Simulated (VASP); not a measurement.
A run of VASP 6.6.1:

POSCAR

```
Cu3N
1.0
    3.7081950400      0.0000000000      0.0000000000
    0.0000000000      3.7081950400      0.0000000000
    0.0000000000      0.0000000000      3.7081950400
Cu N
3 1
Direct
    0.5000000000      0.0000000000      0.0000000000
    0.0000000000      0.5000000000      0.0000000000
    0.0000000000      0.0000000000      0.5000000000
    0.0000000000      0.0000000000      0.0000000000
```

Contents of INCAR.step1:

```
PREC = Accurate ; ENCUT = 580
ISMEAR = -1 ; SIGMA = 0.1
LREAL = False ; LASPH = True
NELM = 120 ; GGA = PE
ALGO = Normal ; EDIFF = 1E-5
LWAVE = True ; LCHARG = False
GGA_COMPAT = False ; IBRION = 2
EDIFFG = -0.01 ; NELMIN = 4
NSW = 100
```

The input INCAR.step2:

```
PREC = Accurate ; ENCUT = 580
EDIFF = 1E-7 ; ISMEAR = -1
SIGMA = 0.1 ; LREAL = False
LASPH = True ; NELM = 120
ALGO = Normal ; ISIF = 2
LWAVE = False ; LCHARG = False
METAGGA = R2SCAN ; LMIXTAU = True
IBRION = 2 ; NSW = 50
EDIFFG = -0.01 ; ISTART = 1
GGA_COMPAT = False ; NELMIN = 4
```

File KPOINTS:

```
Automatic mesh
0
Gamma
  9 9 9
```

Potentials or basis: VASP PAW PBE potentials, release 64 (Cu, N).

Command:

```bash
$ cat potpaw_PBE.64/Cu/POTCAR potpaw_PBE.64/N/POTCAR > POTCAR
$ cp INCAR.step1 INCAR
$ mpirun -np 1 vasp_std > vasp.out
$ cp INCAR.step2 INCAR
$ mpirun -np 1 vasp_std > vasp.out
```

Hardware: 1 thread of Oxide Virtual Turin-like Processor (shared host).

Problem. How long does it take, and how much memory?

Solution. It took 4.6 min on 1 thread of Oxide Virtual Turin-like Processor, on a shared host, peak memory 0.16 GiB. Counts: k points 35, ion steps 1.
